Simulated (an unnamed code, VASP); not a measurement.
One calculation of As, two programs

Contents of INCAR:

```
  PREC = Accurate
  ENCUT = 520
  EDIFF = 1E-7
  ISMEAR = -1
  SIGMA = 0.1
  LREAL = False
  LASPH = True
  NELM = 80
  ALGO = Normal
  ISIF = 2
  LWAVE = False
  LCHARG = False
  GGA = CA
  NBANDS = 8
```

The input KPOINTS:

```
regular mesh
0
Gamma
  13 13 13
```

POSCAR

```
As
1.0
    2.7445973252      0.0000000000      0.0000000000
    0.0000000000      2.7445973252      0.0000000000
    0.0000000000      0.0000000000      2.7445973252
As
1
Direct
    0.0000000000      0.0000000000      0.0000000000
```

Input for the unnamed code:

```yaml
crystal:
  lattice:
    - [2.7445973252, 0.0, 0.0]
    - [0.0, 2.7445973252, 0.0]
    - [0.0, 0.0, 2.7445973252]
  atoms:
    - { symbol: As, position: [0.0, 0.0, 0.0] }
hamiltonian:
  xc: lda
  pseudopotentials:
    kind: paw
    paw:
      As: "pseudopotentials/As.paw"
basis:
  ecutwfc: 420
  fft_grid_basis: typed
kpoints:
  mp_grid: { grid: [13, 13, 13], shift: [0, 0, 0] }
magnetization:
  spin_polarized: false
scf:
  occupations: { method: fermi_dirac, width: 0.1 }
  lower_state_search: "off"
output:
  stress: true
```

Alike in both runs: task single point; functional LDA; k mesh 13 × 13 × 13; occupations fermi-dirac, width 0.1 eV; no spin polarisation.

|  | VASP | unnamed code |
| --- | --- | --- |
| version | VASP 6.6.1 | unnamed code |
| potentials or method | VASP PAW LDA potentials, release 64 (As), cutoff 520 eV | plane waves (420 eV) with PAW, scalar-relativistic |
| valence electrons in the cell | 5 | 15 |

|  | VASP | unnamed code | unnamed code less VASP |
| --- | --- | --- | --- |
| pressure (GPa) | -5.9 | -6.2 | -0.23 |

LDA's correlation is that of Perdew and Zunger in VASP and of Perdew and Wang (1992) in the unnamed code. VASP's potentials hold 5 valence electrons a cell and the unnamed code's 15, so a difference there can come from the potentials and not from the codes.
